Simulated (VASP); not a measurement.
Write the native input for VASP 6.6.1 that does the following.

```
Task                   : single point
Functional             : r2SCAN
Potentials or basis    : VASP PAW PBE potentials, release 64 (F_h)
Cutoff                 : 910 eV
k mesh                 : 1 × 1 × 1
Occupations            : gaussian, width 0.005 eV
Spin                   : no spin polarisation
Dipole correction      : no
Further INCAR settings : ALGO = Normal; EDIFF = 1e-06; NBANDS = 14; ISYM = 0
```

System: F2, in a box.

```
F
1.0
    15.00000    0.00000    0.00000
     0.00000   15.50000    0.00000
     0.00000    0.00000   16.00000
F
2
Cartesian
  6.9079 7.7347 7.6309
  8.0921 7.7653 8.3691
```

The input as run:

POSCAR

```
F
1.0
   15.0000000000      0.0000000000      0.0000000000
    0.0000000000     15.5000000000      0.0000000000
    0.0000000000      0.0000000000     16.0000000000
F
2
Direct
    0.4605294331      0.4990153075      0.4769295482
    0.5394705669      0.5009846925      0.5230704518
```

INCAR.step1

```
SYSTEM = F
PREC     = Accurate       ! precision mode
ENCUT    = 910            ! plane-wave cutoff, eV
ISMEAR   = 0              ! smearing method
SIGMA    = 0.005          ! smearing width, eV
LREAL    = .False.        ! projectors in reciprocal space
LASPH    = .True.         ! aspherical terms in the spheres
NELM     = 120            ! most SCF steps
ISYM     = 0            
NBANDS   = 14             ! bands
GGA      = PE             ! functional
ALGO     = Normal         ! electronic algorithm
EDIFF    = 1E-5           ! SCF threshold, eV
LWAVE    = .True.         ! write WAVECAR
LCHARG   = .False.        ! write CHGCAR
GGA_COMPAT= .False.      
NELMDL   = -8
```

INCAR.step2

```
SYSTEM = F
PREC     = Accurate       ! precision mode
ENCUT    = 910            ! plane-wave cutoff, eV
EDIFF    = 1E-6           ! SCF threshold, eV
ISMEAR   = 0              ! smearing method
SIGMA    = 0.005          ! smearing width, eV
LREAL    = .False.        ! projectors in reciprocal space
LASPH    = .True.         ! aspherical terms in the spheres
NELM     = 120            ! most SCF steps
ALGO     = Normal         ! electronic algorithm
ISIF     = 2              ! what is computed and relaxed
LWAVE    = .False.        ! write WAVECAR
LCHARG   = .False.        ! write CHGCAR
METAGGA  = R2SCAN         ! meta-GGA
LMIXTAU  = .True.       
ISYM     = 0            
NBANDS   = 14             ! bands
ISTART   = 1            
GGA_COMPAT= .False.
```

KPOINTS

```
Automatic mesh
0
Gamma
  1 1 1
  0 0 0
```

Potentials or basis: VASP PAW PBE potentials, release 64 (F_h).

The run is started by

```bash
$ cat potpaw_PBE.64/F_h/POTCAR > POTCAR
$ cp INCAR.step1 INCAR
$ mpirun -np 1 vasp_gam > vasp.out
$ cp INCAR.step2 INCAR
$ mpirun -np 1 vasp_gam > vasp.out
```

Results of the run:

```
Largest force                   : 0.120 eV/Å
Gap between the frontier levels : 4.74 eV
```

Caveat: the PAW data sets were made with another functional, which shifts forces and pressure a little.

Wall time 18 min on 1 thread of Intel(R) Xeon(R) 6975P-C (Granite Rapids), on a shared host, peak memory 6.4 GiB.
